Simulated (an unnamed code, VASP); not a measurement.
One calculation of Cu, two programs

The input INCAR:

```
SYSTEM = Cu
PREC = Accurate ; ENCUT = 520
EDIFF = 1E-6 ; ISMEAR = 0
SIGMA = 0.15 ; LREAL = .FALSE.
LASPH = .TRUE. ; NELM = 80
ALGO = Fast ; ISIF = 2
LWAVE = .FALSE. ; LCHARG = .FALSE.
GGA = PS ; NBANDS = 12
```

The input KPOINTS:

```
Automatic mesh
0
G
  22 22 22
  0 0 0
```

Contents of POSCAR:

```
Cu
1.0
    0.0000000000      1.9598064388      1.7816422171
    1.6034779954      0.0000000000      1.7816422171
    1.6034779954      1.9598064388      0.0000000000
Cu
1
Direct
    0.0000000000      0.0000000000      0.0000000000
```

Input for the unnamed code:

```yaml
crystal:
  lattice:
    - [0.0, 1.9598064388, 1.7816422171]
    - [1.6034779954, 0.0, 1.7816422171]
    - [1.6034779954, 1.9598064388, 0.0]
  atoms:
    - { symbol: Cu, position: [0.0, 0.0, 0.0] }
basis:
  ecutwfc: 520.0
kpoints:
  mp_grid: { grid: [22, 22, 22] }
hamiltonian:
  xc: pbesol
  pseudopotentials: { kind: paw, paw: { folder: soft_1 } }
scf:
  occupations: { method: gaussian, width: 0.15 }
output:
  forces: true
  stress: true
  eigenvalues: true
```

Change from the starting cell: engineering shear strain xy +0.0000, strain +e along x and -e along y -0.1000.

Alike in both runs: task single point; functional PBEsol; k mesh 22 × 22 × 22; occupations gaussian, width 0.15 eV; no spin polarisation.

```csv
,VASP,unnamed code
version,VASP 6.6.1,unnamed code
potentials or method,"VASP PAW PBE potentials, release 64 (Cu)","scalar-relativistic, plane waves, PAW"
plane-wave cutoff (eV),520,520
valence electrons in the cell,11,19
```

```csv
,VASP,unnamed code,unnamed code less VASP
gap on the k mesh at the Fermi level (eV),none,none,-
pressure (GPa),3.9,3.0,-0.87
"traceless stress, the component that is largest in VASP (GPa)",-8.58,-8.66,-0.078
```

VASP's potentials were made for PBE, not for PBEsol, and the unnamed code warns of the same on its side. A gap of «none» marks a metal or a gap that the smearing closes. VASP's potentials hold 11 valence electrons a cell and the unnamed code's 19, so a difference there can come from the potentials and not from the codes.

Cost of the runs:

|  | unnamed code | VASP |
| --- | --- | --- |
| wall time | 37 s | not given |
| run on | 1 thread | 1 core |
| processor | Arm Neoverse N1 | AMD EPYC 9R45 (Zen 5) |
| launch command | `dft run input.yaml --threads 1 --pin off --max-ram 2048MiB --backend cpu --events-out ev --progress --plain --runs-dir out` | `mpirun -np 1 vasp_std > vasp.out` |

Each run was timed once on a host shared with other jobs, which can slow it. A time includes anything else that the run computed. The unnamed code was a development build. These times show the scale of the cost.
